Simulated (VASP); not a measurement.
# Pd (Fm-3m) in VASP: single point with PBE

Aim: the single point of Pd with PBE.

Everything below comes from runs of VASP 6.6.1. Logs are shortened: lines on timing, memory, paths and dates and some standing lists are left out, and cuts for length are marked.

## (1) The cell of the first run

The structure is cubic, space group Fm-3m (No. 225). Conventional cell: a = 3.940 Å, b = 3.940 Å, c = 3.940 Å, α = 90.00°, β = 90.00°, γ = 90.00°. Pd (site symmetry m-3m) has 12 Pd at 2.79 Å within 3.7 Å.

## (2) Single point, PBE, collinear spin

INCAR reads:

```
SYSTEM = Pd
PREC = Accurate
ENCUT = 500
EDIFF = 1E-6
ISMEAR = -1
SIGMA = 0.05
LREAL = .FALSE.
LASPH = .TRUE.
NELM = 200
ALGO = Normal
ISIF = 2
LWAVE = .FALSE.
LCHARG = .FALSE.
ISPIN = 2
MAGMOM = 0.05
LORBIT = 11
LMAXMIX = 4
GGA = PE
NBANDS = 15
GGA_COMPAT = .FALSE.
```

KPOINTS reads:

```
Automatic mesh
0
G
  12 12 12
  0 0 0
```

POSCAR reads:

```
Pd
1.0
    0.0000000000      1.9700000000      1.9700000000
    1.9700000000      0.0000000000      1.9700000000
    1.9700000000      1.9700000000      0.0000000000
Pd
1
Direct
    0.0000000000      0.0000000000      0.0000000000
```

Potentials or basis: VASP PAW PBE potentials, release 64 (Pd).

On the command line:

```
> cat potpaw_PBE.64/Pd/POTCAR > POTCAR
> mpirun -np 1 vasp_std > vasp.out
```

OUTCAR:

```text
SYSTEM = Pd
   PREC = Accurate
   ENCUT = 500
   EDIFF = 1E-6
   ISMEAR = -1
   LREAL = .FALSE.
   LASPH = .TRUE.
   NELM = 200
   ISIF = 2
   ISPIN = 2
   LORBIT = 11
   GGA = PE

 ion  position               nearest neighbor table
   1  0.000  0.000  0.000-

  LATTYP: Found a face centered cubic cell.
 ALAT       =     3.9400000000

  Lattice vectors:

 A1 = (   0.0000000000,   1.9700000000,   1.9700000000)
 A2 = (   1.9700000000,   0.0000000000,   1.9700000000)
 A3 = (   1.9700000000,   1.9700000000,   0.0000000000)

Analysis of symmetry for initial positions (statically):
=====================================================================
 Subroutine PRICEL returns:
 Original cell was already a primitive cell.

 Routine SETGRP: Setting up the symmetry group for a
 face centered cubic supercell.

 Subroutine GETGRP returns: Found 48 space group operations
 (whereof 48 operations were pure point group operations)
 out of a pool of 48 trial point group operations.

The static configuration has the point symmetry O_h .

Analysis of symmetry for dynamics (positions and initial velocities):
=====================================================================
 Subroutine PRICEL returns:
 Original cell was already a primitive cell.

 Routine SETGRP: Setting up the symmetry group for a
 face centered cubic supercell.

 Subroutine GETGRP returns: Found 48 space group operations
 (whereof 48 operations were pure point group operations)
 out of a pool of 48 trial point group operations.

The dynamic configuration has the point symmetry O_h .

Analysis of structural, dynamic, and magnetic symmetry:
=====================================================================
 Subroutine PRICEL returns:
 Original cell was already a primitive cell.

 Routine SETGRP: Setting up the symmetry group for a
 face centered cubic supercell.

 Subroutine GETGRP returns: Found 48 space group operations
 (whereof 48 operations were pure point group operations)
 out of a pool of 48 trial point group operations.

The overall configuration has the point symmetry O_h .

 Subroutine INISYM returns: Found 48 space group operations
 (whereof 48 operations are pure point group operations),
 and found     1 'primitive' translations

----------------------------------------------------------------------------------------

                                     Primitive cell

  volume of cell :      15.2907

  direct lattice vectors                    reciprocal lattice vectors
     0.000000000  1.970000000  1.970000000    -0.253807107  0.253807107  0.253807107
     1.970000000  0.000000000  1.970000000     0.253807107 -0.253807107  0.253807107
     1.970000000  1.970000000  0.000000000     0.253807107  0.253807107 -0.253807107

  length of vectors
     2.786000718  2.786000718  2.786000718     0.439606804  0.439606804  0.439606804

  position of ions in fractional coordinates (direct lattice)
     0.000000000  0.000000000  0.000000000

  ion indices of the primitive-cell ions
   primitive index   ion index
                 1           1

----------------------------------------------------------------------------------------

 KPOINTS: Automatic mesh

Automatic generation of k-mesh.
 Grid dimensions read from file:
 generate k-points for:   12   12   12

 Generating k-lattice:

  Cartesian coordinates                     Fractional coordinates (reciprocal lattice)
    -0.021150592  0.021150592  0.021150592     0.083333333  0.000000000  0.000000000
     0.021150592 -0.021150592  0.021150592     0.000000000  0.083333333  0.000000000
     0.021150592  0.021150592 -0.021150592     0.000000000  0.000000000  0.083333333

  Length of vectors
     0.036633900  0.036633900  0.036633900

  Shift w.r.t. Gamma in fractional coordinates (k-lattice)
     0.000000000  0.000000000  0.000000000

 Subroutine IBZKPT returns following result:
 ===========================================

 Found     72 irreducible k-points:

 Following reciprocal coordinates:
            Coordinates               Weight
  0.000000  0.000000  0.000000      1.000000
  0.083333  0.000000  0.000000      8.000000
  0.166667  0.000000  0.000000      8.000000
  0.250000  0.000000  0.000000      8.000000
  0.333333  0.000000  0.000000      8.000000
  0.416667  0.000000  0.000000      8.000000
[... 16 lines left out ...]
  0.500000  0.166667  0.000000     24.000000
 -0.416667  0.166667  0.000000     24.000000
 [... further k-points ...]
   k-points           NKPTS =     72   k-points in BZ     NKDIM =     72   number of bands    NBANDS=     15
   number of dos      NEDOS =    301   number of ions     NIONS =      1
   total plane-waves  NPLWV =   8000
   dimension x,y,z NGX =    20 NGY =   20 NGZ =   20
   dimension x,y,z NGXF=    40 NGYF=   40 NGZF=   40
   ions per type =               1
   NGX,Y,Z   is equivalent  to a cutoff of  11.93, 11.93, 11.93 a.u.
   NGXF,Y,Z  is equivalent  to a cutoff of  23.87, 23.87, 23.87 a.u.
 SYSTEM =  Pd
   PREC   = accura    normal or accurate (medium, high low for compatibility)
   ISTART =      0    job   : 0-new  1-cont  2-samecut
   ICHARG =      2    charge: 1-file 2-atom 10-const
   ISPIN  =      2    spin polarized calculation?
   LNONCOLLINEAR =      F non collinear calculations
   LSORBIT =      F    spin-orbit coupling
   LASPH  =      T    aspherical Exc in radial PAW
   ENCUT  =  500.0 eV  36.75 Ry    6.06 a.u.   5.08  5.08  5.08*2*pi/ulx,y,z
   NELM   =    200;   NELMIN=  2; NELMDL= -5     # of ELM steps
   EDIFF  = 0.1E-05   stopping-criterion for ELM
   LREAL  =      F    real-space projection
   EDIFFG = 0.1E-04   stopping-criterion for IOM
   NSW    =      0    number of steps for IOM
   IBRION =     -1    ionic relax: 0-MD 1-quasi-New 2-CG
   NFREE  =      0    steps in history (QN), initial steepest desc. (CG)
   ISIF   =      2    stress and relaxation
   ISYM   =      2    0-nonsym 1-usesym 2-fastsym
   POTIM  = 0.5000    time-step for ionic-motion
   TEBEG  =    0.0;   TEEND  =   0.0 temperature during run
   PSTRESS=    0.0 pullay stress
   NELECT =      10.0000    total number of electrons
   NUPDOWN=      -1.0000    fix difference up-down
   EMIN   =  10.00;   EMAX   =-10.00  energy-range for DOS
   EFERMI =   0.00;   METHOD = LEGACY
   ISMEAR =    -1;   SIGMA  =   0.05  broadening in eV -4-tet -1-fermi 0-gaus
   EFERMI_NEDOS =   21; number of points for ismear=-14 and -15
   IALGO  =     38    algorithm
   IMIX   =      4    mixing-type and parameters
     AMIX     =   0.40;   BMIX     =  1.00
     AMIX_MAG =   1.60;   BMIX_MAG =  1.00
  volume/ion in A,a.u.               =      15.29       103.19
  Fermi-wavevector in a.u.,A,eV,Ry     =   1.421015  2.685329 27.474015  2.019283
  Thomas-Fermi vector in A             =   2.541869
   LORBIT       =     11    0 simple, 1 ext, 2 COOP (PROOUT), +10 PAW based schemes
   GGA     = PE    functional components
   LHFCALC =     F    Hartree Fock is set to
   AEXX    =    0.0000 exact exchange contribution
   IVDW    =     0    specifies the selected vdW correction
   LEPSILON=     F    determine dielectric tensor
   LRPA    =     F    only Hartree local field effects (RPA)
 spin polarized calculation
  energy-cutoff  :      500.00
  volume of cell :       15.29
 maximum number of plane-waves:       399
   NGX = 11   NGY = 11   NGZ = 11

 number of electron      10.0000000 magnetization       0.0500000

 number of electron       9.9999995 magnetization      -0.0035188

 number of electron       9.9999995 magnetization       0.0005825

 Free energy of the ion-electron system (eV)
  ---------------------------------------------------
  ext. energy  EPLUGINS =         0.00000000
  ---------------------------------------------------
  free energy    TOTEN  =        -5.23041972 eV

  energy without entropy =       -5.21001974  energy(sigma->0) =       -5.22021973

 E-fermi :   9.1564     XC(G=0): -12.9629

 val. band max:        9.1563503253   @ k =   0.5000   0.4167   0.0833
 cond. band min:       9.1568684555   @ k =   0.5000   0.4167   0.0833
 fundamental gap:      0.0005181302
 Fermi energy:         9.1564336280

 spin component 1

 k-point     1 :       0.0000    0.0000    0.0000
  band No.  band energies     occupation
      1       2.3227      1.00000
      2       6.4981      1.00000
      3       6.4981      1.00000
      4       6.4981      1.00000
      5       8.0162      1.00000
      6       8.0162      1.00000
      7      26.3558      0.00000
      8      30.9293      0.00000
      9      30.9293      0.00000
     10      30.9293      0.00000
     11      35.4805      0.00000
     12      36.2305      0.00000
     13      39.0663      0.00000
     14      39.0663      0.00000
     15      39.0663      0.00000
[... 397 lines left out ...]
 k-point    24 :      -0.4167    0.1667    0.0000
  band No.  band energies     occupation
      1       4.7442      1.00000
      2       6.0574      1.00000
      3       6.9647      1.00000
      4       7.3716      1.00000
      5       8.9363      0.98791
      6      12.7341      0.00000
      7      16.5135      0.00000
      8      24.7627      0.00000
      9      27.8155      0.00000
     10      28.6838      0.00000
     11      35.6158      0.00000
     12      36.6280      0.00000
     13      37.0406      0.00000
     14      42.4660      0.00000
     15      43.0185      0.00000

 [... further k-points ...]

 spin component 2

 k-point     1 :       0.0000    0.0000    0.0000
  band No.  band energies     occupation
      1       2.3227      1.00000
      2       6.4986      1.00000
      3       6.4986      1.00000
      4       6.4986      1.00000
      5       8.0166      1.00000
      6       8.0166      1.00000
      7      26.3558      0.00000
      8      30.9293      0.00000
      9      30.9293      0.00000
     10      30.9293      0.00000
     11      35.4810      0.00000
     12      36.2303      0.00000
     13      39.0666      0.00000
     14      39.0666      0.00000
     15      39.0666      0.00000
[... 397 lines left out ...]
 k-point    24 :      -0.4167    0.1667    0.0000
  band No.  band energies     occupation
      1       4.7445      1.00000
      2       6.0578      1.00000
      3       6.9651      1.00000
      4       7.3719      1.00000
      5       8.9368      0.98779
      6      12.7342      0.00000
      7      16.5138      0.00000
      8      24.7628      0.00000
      9      27.8156      0.00000
     10      28.6839      0.00000
     11      35.6165      0.00000
     12      36.6281      0.00000
     13      37.0408      0.00000
     14      42.4662      0.00000
     15      43.0189      0.00000

 [... further k-points ...]
[... 5 lines left out ...]
  --------------------------------------------------------------------------------------
  -------------------------------------------------------------------------------------
  Total       -0.0000482     -0.0000482     -0.0000482      0.0000000      0.0000000      0.0000000
  in kB       -0.0050523     -0.0050523     -0.0050523      0.0000000      0.0000000      0.0000000
  external PRESSURE =      -0.0050523 kB  Pullay stress =       0.0000000 kB

 VOLUME and BASIS-vectors are now :
 -----------------------------------------------------------------------------
  energy-cutoff  :      500.00
  volume of cell :       15.29
      direct lattice vectors                 reciprocal lattice vectors
     0.000000000  1.970000000  1.970000000    -0.253807107  0.253807107  0.253807107
     1.970000000  0.000000000  1.970000000     0.253807107 -0.253807107  0.253807107
     1.970000000  1.970000000  0.000000000     0.253807107  0.253807107 -0.253807107

 POSITION                                       TOTAL-FORCE (eV/Angst)
 -----------------------------------------------------------------------------------
      0.00000      0.00000      0.00000         0.000000      0.000000      0.000000
 -----------------------------------------------------------------------------------
    total drift:                                0.000000      0.000000      0.000000

  FREE ENERGIE OF THE ION-ELECTRON SYSTEM (eV)
  ---------------------------------------------------
  free  energy   TOTEN  =        -5.2304197239 eV

  energy  without entropy=       -5.2100197444  energy(sigma->0) =       -5.22021973

 total charge

# of ion       s       p       d       tot
------------------------------------------
    1        0.475   0.441   8.451   9.367

 magnetization (x)

# of ion       s       p       d       tot
------------------------------------------
    1       -0.000  -0.000   0.001   0.001
```

Wall time 38 s (1 thread of Intel Xeon (Emerald Rapids), shared host); peak memory 0.15 GiB.

What came out:

| Property | Result |
| --- | --- |
| Free energy | -5.2304 eV |
| Pressure | 0.0 GPa |
| Band gap on the k mesh | zero (filled and empty bands overlap) |
| Net moment | 0.00 μB per cell |
| Valence electrons inside the program's atomic spheres | Pd 9.37 |

Levels at points of the mesh, in eV from the Fermi level:
Spin up:
| k point | band 1 | band 2 | band 3 | band 4 | band 5 | band 6 | band 7 | band 8 | band 9 | band 10 |
| --- | --- | --- | --- | --- | --- | --- | --- | --- | --- | --- |
| (0.00, 0.00, 0.00) | -6.83 | -2.66 | -2.66 | -2.66 | -1.14 | -1.14 | 17.20 | 21.77 | 21.77 | 21.77 |
| (0.50, 0.00, 0.00) | -5.00 | -2.70 | -2.70 | -0.01 | -0.01 | 1.13 | 7.06 | 16.55 | 20.78 | 20.78 |
| (0.50, 0.50, 0.00) | -5.07 | -4.80 | -0.04 | 0.29 | 0.29 | 3.38 | 10.43 | 13.04 | 13.04 | 21.08 |
Spin down:
| k point | band 3 | band 4 | band 5 | band 6 | band 7 | band 8 |
| --- | --- | --- | --- | --- | --- | --- |
| (0.00, 0.00, 0.00) | -2.66 | -2.66 | -1.14 | -1.14 | 17.20 | 21.77 |
| (0.50, 0.00, 0.00) | -2.70 | -0.01 | -0.01 | 1.13 | 7.06 | 16.55 |
| (0.50, 0.50, 0.00) | -0.04 | 0.29 | 0.29 | 3.38 | 10.43 | 13.04 |
